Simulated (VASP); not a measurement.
Set up this calculation in VASP 6.6.1, as the native input.

* Task: single point
* Functional: PBE
* Potentials or basis: VASP PAW PBE potentials, release 64 (Li_sv, Sn_d)
* Cutoff: 520 eV
* k mesh: 6 × 6 × 4
* Occupations: gaussian, width 0.2 eV
* Spin: no spin polarisation
* Dipole correction: no
* Further INCAR settings: ALGO = Fast; EDIFF = 1e-06; NBANDS = 40

The structure of LiSn2 lies in POSCAR:

```
LiSn2
1.0
    5.2266968714      0.0046879901     -0.0167723537
   -2.6094039693      4.5508213962      0.0095581961
   -0.0199529448      0.0015904343      6.2735133372
Li Sn
2 4
Direct
   -0.0020146657     -0.0024901061      0.2504528989
    0.0014530656      0.0027955012      0.7503847681
    0.3331122139      0.6664343374      0.0025044693
    0.3344937298      0.6688573392      0.5025182282
    0.6671446854      0.3334959323      0.4971199890
    0.6658109709      0.3309069960      0.9970196464
```

These files were run (other wordings do the same):

INCAR

```
ALGO = Fast ; EDIFF = 1E-6
ENCUT = 520 ; GGA = PE
ISIF = 2 ; ISMEAR = 0
LASPH = True ; LCHARG = False
LREAL = False ; LWAVE = False
NBANDS = 40 ; NELM = 60
PREC = Accurate ; SIGMA = 0.2
```

KPOINTS

```
k-points
0
Gamma
  6 6 4
```

Potentials or basis: VASP PAW PBE potentials, release 64 (Li_sv, Sn_d).

Run with:

```console
$ cat potpaw_PBE.64/Li_sv/POTCAR potpaw_PBE.64/Sn_d/POTCAR > POTCAR
$ mpirun -np 1 vasp_std > vasp.out
```

It gave:

| Property | Result |
| --- | --- |
| Largest force | 0.008 eV/Å |
| Band gap on the k mesh | zero (bands 31 and 32 overlap by 1.56 eV) |

Caveat: spin-orbit coupling is left out, which moves the levels of the heavy elements.

Wall time 24 min on 1 thread of Intel(R) Xeon(R) Platinum 8259CL CPU @ 2.50GHz (Skylake/Cascade Lake) (shared host), peak memory 0.48 GiB.
